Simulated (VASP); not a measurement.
# GaN (R3m) in VASP: further runs, part 2 of 2

VASP 6.6.1. The steps go on from the part before.

**3. Single point, r2SCAN**

POSCAR

```
GaN
1.0
   -0.9444942577      1.8889885153      1.8889885153
    1.8889885153     -0.9444942577      1.8889885153
    1.8889885153      1.8889885153     -0.9444942577
Ga N
1 1
Direct
    0.0000000000      0.0000000000      0.0000000000
    0.7500000000      0.7500000000      0.7500000000
```

INCAR.step1

```
SYSTEM = GaN
ALGO = Normal ; EDIFF = 1E-4
ENCUT = 520 ; GGA = PE
ISMEAR = 0 ; LASPH = .True.
LCHARG = .False. ; LREAL = .False.
LWAVE = .True. ; NBANDS = 16
NELM = 80 ; PREC = Accurate
SIGMA = 0.05
```

INCAR.step2

```
SYSTEM = GaN
ALGO = Normal ; EDIFF = 1E-7
ENCUT = 520 ; ISIF = 2
ISMEAR = 0 ; ISTART = 1
LASPH = .True. ; LCHARG = .False.
LMIXTAU = .True. ; LREAL = .False.
LWAVE = .False. ; METAGGA = R2SCAN
NBANDS = 16 ; NELM = 80
PREC = Accurate ; SIGMA = 0.05
```

KPOINTS

```
k-points
0
Gamma
  12 12 12
  0 0 0
```

Potentials or basis: VASP PAW PBE potentials, release 64 (Ga_d, N).

Run with:

```
cat potpaw_PBE.64/Ga_d/POTCAR potpaw_PBE.64/N/POTCAR > POTCAR
cp INCAR.step1 INCAR
mpirun -np 1 vasp_std > vasp.out
cp INCAR.step2 INCAR
mpirun -np 1 vasp_std > vasp.out
```

OUTCAR:

```text
SYSTEM = GaN
   EDIFF = 1E-7
   ENCUT = 520
   ISIF = 2
   ISMEAR = 0
   ISTART = 1
   LASPH = .True.
   LREAL = .False.
   METAGGA = R2SCAN
   NELM = 80
   PREC = Accurate

 ion  position               nearest neighbor table
   1  0.000  0.000  0.000-   2 1.23   2 2.35   2 2.35   2 2.35
   2  0.750  0.750  0.750-   1 1.23   1 2.35   1 2.35   1 2.35

  LATTYP: Found a simple cubic cell.
 ALAT       =     2.8334827730

  Lattice vectors:

 A1 = (  -0.9444942577,   1.8889885153,   1.8889885153)
 A2 = (   1.8889885153,  -0.9444942577,   1.8889885153)
 A3 = (   1.8889885153,   1.8889885153,  -0.9444942577)

Analysis of symmetry for initial positions (statically):
=====================================================================
 Subroutine PRICEL returns:
 Original cell was already a primitive cell.

 Routine SETGRP: Setting up the symmetry group for a
 simple cubic supercell.

 Subroutine GETGRP returns: Found  6 space group operations
 (whereof  6 operations were pure point group operations)
 out of a pool of 48 trial point group operations.

The static configuration has the point symmetry C_3v.

Analysis of symmetry for dynamics (positions and initial velocities):
=====================================================================
 Subroutine PRICEL returns:
 Original cell was already a primitive cell.

 Routine SETGRP: Setting up the symmetry group for a
 simple cubic supercell.

 Subroutine GETGRP returns: Found  6 space group operations
 (whereof  6 operations were pure point group operations)
 out of a pool of 48 trial point group operations.

The dynamic configuration has the point symmetry C_3v.

 Subroutine INISYM returns: Found  6 space group operations
 (whereof  6 operations are pure point group operations),
 and found     1 'primitive' translations

----------------------------------------------------------------------------------------

                                     Primitive cell

  volume of cell :      22.7490

  direct lattice vectors                    reciprocal lattice vectors
    -0.944494258  1.888988515  1.888988515    -0.117640854  0.235281708  0.235281708
     1.888988515 -0.944494258  1.888988515     0.235281708 -0.117640854  0.235281708
     1.888988515  1.888988515 -0.944494258     0.235281708  0.235281708 -0.117640854

  length of vectors
     2.833482773  2.833482773  2.833482773     0.352922562  0.352922562  0.352922562

  position of ions in fractional coordinates (direct lattice)
     0.000000000  0.000000000  0.000000000
     0.750000000  0.750000000  0.750000000

  ion indices of the primitive-cell ions
   primitive index   ion index
                 1           1
                 2           2

----------------------------------------------------------------------------------------

 KPOINTS: k-points

Automatic generation of k-mesh.
 Grid dimensions read from file:
 generate k-points for:   12   12   12

 Generating k-lattice:

  Cartesian coordinates                     Fractional coordinates (reciprocal lattice)
    -0.009803405  0.019606809  0.019606809     0.083333333  0.000000000  0.000000000
     0.019606809 -0.009803405  0.019606809     0.000000000  0.083333333  0.000000000
     0.019606809  0.019606809 -0.009803405     0.000000000  0.000000000  0.083333333

  Length of vectors
     0.029410214  0.029410214  0.029410214

  Shift w.r.t. Gamma in fractional coordinates (k-lattice)
     0.000000000  0.000000000  0.000000000

 Subroutine IBZKPT returns following result:
 ===========================================

 Found    189 irreducible k-points:

 Following reciprocal coordinates:
            Coordinates               Weight
  0.000000  0.000000  0.000000      1.000000
  0.083333  0.000000  0.000000      6.000000
  0.166667  0.000000  0.000000      6.000000
  0.250000  0.000000  0.000000      6.000000
  0.333333  0.000000  0.000000      6.000000
  0.416667  0.000000  0.000000      6.000000
[... 16 lines left out ...]
  0.333333  0.166667  0.000000     12.000000
 -0.166667  0.333333  0.000000     12.000000
 [... further k-points ...]
   k-points           NKPTS =    189   k-points in BZ     NKDIM =    189   number of bands    NBANDS=     16
   number of dos      NEDOS =    301   number of ions     NIONS =      2
   total plane-waves  NPLWV =  13824
   dimension x,y,z NGX =    24 NGY =   24 NGZ =   24
   dimension x,y,z NGXF=    48 NGYF=   48 NGZF=   48
   ions per type =               1   1
   NGX,Y,Z   is equivalent  to a cutoff of  14.08, 14.08, 14.08 a.u.
   NGXF,Y,Z  is equivalent  to a cutoff of  28.16, 28.16, 28.16 a.u.
 SYSTEM =  GaN
   PREC   = accura    normal or accurate (medium, high low for compatibility)
   ISTART =      1    job   : 0-new  1-cont  2-samecut
   ICHARG =      0    charge: 1-file 2-atom 10-const
   ISPIN  =      1    spin polarized calculation?
   LNONCOLLINEAR =      F non collinear calculations
   LSORBIT =      F    spin-orbit coupling
   LASPH  =      T    aspherical Exc in radial PAW
   ENCUT  =  520.0 eV  38.22 Ry    6.18 a.u.   5.27  5.27  5.27*2*pi/ulx,y,z
   NELM   =     80;   NELMIN=  2; NELMDL=  0     # of ELM steps
   EDIFF  = 0.1E-06   stopping-criterion for ELM
   LREAL  =      F    real-space projection
   EDIFFG = 0.1E-05   stopping-criterion for IOM
   NSW    =      0    number of steps for IOM
   IBRION =     -1    ionic relax: 0-MD 1-quasi-New 2-CG
   NFREE  =      0    steps in history (QN), initial steepest desc. (CG)
   ISIF   =      2    stress and relaxation
   ISYM   =      2    0-nonsym 1-usesym 2-fastsym
   POTIM  = 0.5000    time-step for ionic-motion
   TEBEG  =    0.0;   TEEND  =   0.0 temperature during run
   PSTRESS=    0.0 pullay stress
   NELECT =      18.0000    total number of electrons
   NUPDOWN=      -1.0000    fix difference up-down
   EMIN   =  10.00;   EMAX   =-10.00  energy-range for DOS
   EFERMI =   0.00;   METHOD = LEGACY
   ISMEAR =     0;   SIGMA  =   0.05  broadening in eV -4-tet -1-fermi 0-gaus
   EFERMI_NEDOS =   21; number of points for ismear=-14 and -15
   IALGO  =     38    algorithm
   IMIX   =      4    mixing-type and parameters
     AMIX     =   0.40;   BMIX     =  1.00
     AMIX_MAG =   1.60;   BMIX_MAG =  1.00
  volume/ion in A,a.u.               =      11.37        76.76
  Fermi-wavevector in a.u.,A,eV,Ry     =   1.514183  2.861391 31.194768  2.292751
  Thomas-Fermi vector in A             =   2.623875
   LORBIT       =      0    0 simple, 1 ext, 2 COOP (PROOUT), +10 PAW based schemes
   METAGGA = R2SCAN    functional components
   LHFCALC =     F    Hartree Fock is set to
   AEXX    =    0.0000 exact exchange contribution
   IVDW    =     0    specifies the selected vdW correction
   LEPSILON=     F    determine dielectric tensor
   LRPA    =     F    only Hartree local field effects (RPA)
 non-spin polarized calculation
 Gauss-broadening in eV      SIGMA  =   0.05
  energy-cutoff  :      520.00
  volume of cell :       22.75
 maximum number of plane-waves:       627
 NGX is ok and might be reduce to    24
   NGX = 11   NGY = 11   NGZ = 11

 number of electron      17.9999999 magnetization

 Free energy of the ion-electron system (eV)
  ---------------------------------------------------
  ext. energy  EPLUGINS =         0.00000000
  ---------------------------------------------------
  free energy    TOTEN  =        -6.72755324 eV

  energy without entropy =       -6.72744884  energy(sigma->0) =       -6.72750104

 E-fermi :   5.7657     XC(G=0): -12.4416

 val. band max:        5.6981021383   @ k =   0.4167   0.3333   0.0000
 cond. band min:       5.8956899394   @ k =   0.0833   0.0000   0.0000
 fundamental gap:      0.1975878010
 Fermi energy:         5.7657031545

 k-point     1 :       0.0000    0.0000    0.0000
  band No.  band energies     occupation
      1     -15.4231      2.00000
      2     -11.3137      2.00000
      3     -11.3137      2.00000
      4      -9.7880      2.00000
      5      -9.7880      2.00000
      6      -9.3153      2.00000
[... 8 lines left out ...]
     15      24.6169      0.00000
     16      29.1432      0.00000

 k-point     2 :       0.0833    0.0000    0.0000
  band No.  band energies     occupation
      1     -15.4063      2.00000
      2     -11.3117      2.00000
      3     -11.2958      2.00000
      4      -9.7938      2.00000
      5      -9.7922      2.00000
      6      -9.2469      2.00000
[... 8 lines left out ...]
     15      24.3737      0.00000
     16      29.6621      0.00000
[... 387 lines left out ...]
      5      -9.7813      2.00000
      6      -8.0910      2.00000
[... 8 lines left out ...]
     15      24.6580      0.00000
     16      27.2163      0.00000

 k-point    24 :      -0.1667    0.3333    0.0000
  band No.  band energies     occupation
      1     -15.2306      2.00000
      2     -11.2673      2.00000
      3     -11.0930      2.00000
      4      -9.8721      2.00000
      5      -9.7958      2.00000
      6      -7.9762      2.00000
[... 8 lines left out ...]
     15      24.7131      0.00000
     16      27.2646      0.00000

 [... further k-points ...]
[... 5 lines left out ...]
  --------------------------------------------------------------------------------------
  -------------------------------------------------------------------------------------
  Total       28.7186952     28.7186952     28.7186952     28.8777233     28.8777233     28.8777233
  in kB     2022.6165555   2022.6165555   2022.6165555   2033.8166708   2033.8166708   2033.8166708
  external PRESSURE =    2022.6165555 kB  Pullay stress =       0.0000000 kB

 VOLUME and BASIS-vectors are now :
 -----------------------------------------------------------------------------
  energy-cutoff  :      520.00
  volume of cell :       22.75
      direct lattice vectors                 reciprocal lattice vectors
    -0.944494258  1.888988515  1.888988515    -0.117640854  0.235281708  0.235281708
     1.888988515 -0.944494258  1.888988515     0.235281708 -0.117640854  0.235281708
     1.888988515  1.888988515 -0.944494258     0.235281708  0.235281708 -0.117640854

 POSITION                                       TOTAL-FORCE (eV/Angst)
 -----------------------------------------------------------------------------------
      0.00000      0.00000      0.00000        38.701419     38.701419     38.701419
      2.12511      2.12511      2.12511       -38.701419    -38.701419    -38.701419
 -----------------------------------------------------------------------------------
    total drift:                                0.001775      0.001775      0.001776

  FREE ENERGIE OF THE ION-ELECTRON SYSTEM (eV)
  ---------------------------------------------------
  free  energy   TOTEN  =        -6.7275532353 eV

  energy  without entropy=       -6.7274488372  energy(sigma->0) =       -6.72750104
```

Run time: 2.3 min. Hardware: 1 thread of Intel Xeon Platinum 8488C (Sapphire Rapids), shared host; peak memory 0.19 GiB.

Results:

- Free energy: -6.7276 eV
- Pressure: 202.3 GPa
- Largest force: 67.033 eV/Å
- Band gap on the k mesh: zero (band 9 reaches 5.70 eV, above the bottom of band 10 at 5.45 eV)

Forces on the atoms (eV/Å):
```
Ga   38.701  38.701  38.701
N   -38.701 -38.701 -38.701
```

Levels at points of the mesh, in eV from the Fermi level:
| k point | band 7 | band 8 | band 9 | band 10 | band 11 | band 12 |
| --- | --- | --- | --- | --- | --- | --- |
| (0.00, 0.00, 0.00) | -0.99 | -0.69 | -0.69 | -0.31 | 7.75 | 7.75 |
| (0.50, 0.00, 0.00) | -7.75 | -0.31 | -0.10 | 3.03 | 6.98 | 10.71 |
| (0.50, 0.50, 0.00) | -6.03 | -5.28 | -0.39 | 0.89 | 8.69 | 10.28 |
| (0.50, 0.50, 0.50) | -4.33 | -4.33 | -3.75 | 2.59 | 5.14 | 5.14 |

Caveat: the PAW data sets were made with another functional, which shifts forces and pressure a little.

**4. Single point, r2SCAN**

POSCAR

```
GaN
1.0
    1.1899881967      2.9749704919      2.9749704919
    2.9749704919      1.1899881967      2.9749704919
    2.9749704919      2.9749704919      1.1899881967
Ga N
1 1
Direct
    0.0000000000      0.0000000000      0.0000000000
    0.7500000000      0.7500000000      0.7500000000
```

INCAR.step1

```
PREC     = Accurate       # precision mode
ENCUT    = 520            # plane-wave cutoff, eV
ISMEAR   = 0              # smearing method
SIGMA    = 0.05           # smearing width, eV
LREAL    = False          # projectors in reciprocal space
LASPH    = True           # aspherical terms in the spheres
NELM     = 100            # most SCF steps
NBANDS   = 16             # bands
GGA      = PE             # functional
ALGO     = Normal         # electronic algorithm
EDIFF    = 1E-4           # SCF threshold, eV
LWAVE    = True           # write WAVECAR
LCHARG   = False          # write CHGCAR
```

INCAR.step2

```
PREC     = Accurate       # precision mode
ENCUT    = 520            # plane-wave cutoff, eV
EDIFF    = 1E-6           # SCF threshold, eV
ISMEAR   = 0              # smearing method
SIGMA    = 0.05           # smearing width, eV
LREAL    = False          # projectors in reciprocal space
LASPH    = True           # aspherical terms in the spheres
NELM     = 100            # most SCF steps
ALGO     = Normal         # electronic algorithm
ISIF     = 2              # what is computed and relaxed
LWAVE    = False          # write WAVECAR
LCHARG   = True           # write CHGCAR
METAGGA  = R2SCAN         # meta-GGA
LMIXTAU  = True         
LELF     = True           # ELF
LVHAR    = True         
NBANDS   = 16             # bands
ISTART   = 1
```

KPOINTS

```
Automatic mesh
0
Gamma
  12 12 12
```

Potentials or basis: VASP PAW PBE potentials, release 64 (Ga_d, N).

Run with:

```
cat potpaw_PBE.64/Ga_d/POTCAR potpaw_PBE.64/N/POTCAR > POTCAR
cp INCAR.step1 INCAR
mpirun -np 1 vasp_std > vasp.out
cp INCAR.step2 INCAR
mpirun -np 1 vasp_std > vasp.out
```

OUTCAR:

```text
PREC = Accurate
   ENCUT = 520
   EDIFF = 1E-6
   ISMEAR = 0
   LREAL = False
   LASPH = True
   NELM = 100
   ISIF = 2
   METAGGA = R2SCAN
   ISTART = 1

 ion  position               nearest neighbor table
   1  0.000  0.000  0.000-   2 1.78   2 1.78   2 1.78
   2  0.750  0.750  0.750-   1 1.78   1 1.78   1 1.78

  LATTYP: Found a trigonal (rhomboedric) cell.
 ALAT       =     4.3722958230
 COS(alpha) =     0.8333333333

  Lattice vectors:

 A1 = (   1.1899881967,   2.9749704919,   2.9749704919)
[... 191 lines left out ...]
      5      -9.4053      2.00000
      6      -9.4053      2.00000
[... 433 lines left out ...]
      3      -9.7992      2.00000
      4      -9.3709      2.00000
      5      -9.3515      2.00000
      6      -6.7053      2.00000
[... 8 lines left out ...]
     15      23.9016      0.00000
     16      27.9196      0.00000

 [... further k-points ...]
[... 5 lines left out ...]
  --------------------------------------------------------------------------------------
  -------------------------------------------------------------------------------------
  Total        9.8667466      9.8667466      9.8667466     -4.7025333     -4.7025333     -4.7025333
  in kB      694.9008250    694.9008250    694.9008250   -331.1926847   -331.1926847   -331.1926847
  external PRESSURE =     694.9008250 kB  Pullay stress =       0.0000000 kB

 VOLUME and BASIS-vectors are now :
 -----------------------------------------------------------------------------
  energy-cutoff  :      520.00
  volume of cell :       22.75
      direct lattice vectors                 reciprocal lattice vectors
     1.189988197  2.974970492  2.974970492    -0.326800627  0.233429019  0.233429019
     2.974970492  1.189988197  2.974970492     0.233429019 -0.326800627  0.233429019
     2.974970492  2.974970492  1.189988197     0.233429019  0.233429019 -0.326800627

 POSITION                                       TOTAL-FORCE (eV/Angst)
 -----------------------------------------------------------------------------------
      0.00000      0.00000      0.00000        -1.476370     -1.476370     -1.476370
      5.35495      5.35495      5.35495         1.476370      1.476370      1.476370
 -----------------------------------------------------------------------------------
    total drift:                                0.005598      0.005598      0.005598

  FREE ENERGIE OF THE ION-ELECTRON SYSTEM (eV)
  ---------------------------------------------------
  free  energy   TOTEN  =       -16.5366099883 eV

  energy  without entropy=      -16.5337838132  energy(sigma->0) =      -16.53519690
```

OSZICAR.step1:

```text
N       E                     dE             d eps       ncg     rms          rms(c)
DAV:   1     0.868589125540E+02    0.86859E+02   -0.93945E+03  6760   0.205E+03
DAV:   2    -0.368311138915E+01   -0.90542E+02   -0.83997E+02  6888   0.332E+02
DAV:   3    -0.967882599232E+01   -0.59957E+01   -0.59486E+01  7136   0.725E+01
DAV:   4    -0.975215807877E+01   -0.73332E-01   -0.73307E-01  7424   0.857E+00
DAV:   5    -0.975319360527E+01   -0.10355E-02   -0.10355E-02  7408   0.914E-01    0.913E+00
DAV:   6    -0.725082052445E+01    0.25024E+01   -0.13580E+01  9304   0.611E+01    0.385E+00
DAV:   7    -0.703752638994E+01    0.21329E+00   -0.94132E-01  7568   0.160E+01    0.200E+00
DAV:   8    -0.702150545429E+01    0.16021E-01   -0.14419E-01  6616   0.346E+00    0.370E-01
DAV:   9    -0.702068394965E+01    0.82150E-03   -0.54269E-03  7608   0.801E-01    0.241E-01
DAV:  10    -0.702032188758E+01    0.36206E-03   -0.73433E-04  8584   0.364E-01    0.774E-02
DAV:  11    -0.702034545118E+01   -0.23564E-04   -0.14058E-04  6208   0.171E-01
   1 F= -.70203455E+01 E0= -.70190924E+01  d E =-.250611E-02
```

It took 7.2 min on 1 thread of Intel Xeon Platinum 8488C (Sapphire Rapids), shared host; peak memory 0.25 GiB.

Results:

| Quantity | Value |
| --- | --- |
| Free energy | -16.5366 eV |
| Pressure | 69.5 GPa |
| Largest force | 2.557 eV/Å |
| Band gap on the k mesh | zero (band 9 reaches 7.02 eV, above the bottom of band 10 at 5.10 eV) |

Forces in eV/Å, atoms in the order of the input:
```
Ga  -1.476 -1.476 -1.476
N    1.476  1.476  1.476
```

Stress tensor (GPa, compression positive):
```
 69.49 -33.12 -33.12
-33.12  69.49 -33.12
-33.12 -33.12  69.49
```

Caveat: the PAW data sets were made with another functional, which shifts forces and pressure a little.

**5. Overview**

```tsv
cell	gap on the mesh (eV)	pressure (GPa)	largest force (eV/Å)
a = 3.108 Å, angles 63.2°, 2 atoms	1.89	2.8	1.00
a = 2.833 Å, 2 atoms	none	202.3	67.03
a = 4.372 Å, angles 33.6°, 2 atoms	none	69.5	2.56
```

Alike in all rows: task single point; level r2SCAN; potentials or basis VASP PAW PBE potentials, release 64 (Ga_d, N); no spin polarisation; k mesh 12 × 12 × 12; cutoff (eV) 520; smearing gaussian 0.05 eV.

Caveats: the PAW data sets were made with another functional, which shifts forces and pressure a little.

Absolute energies hang on the potentials; compare differences alone.
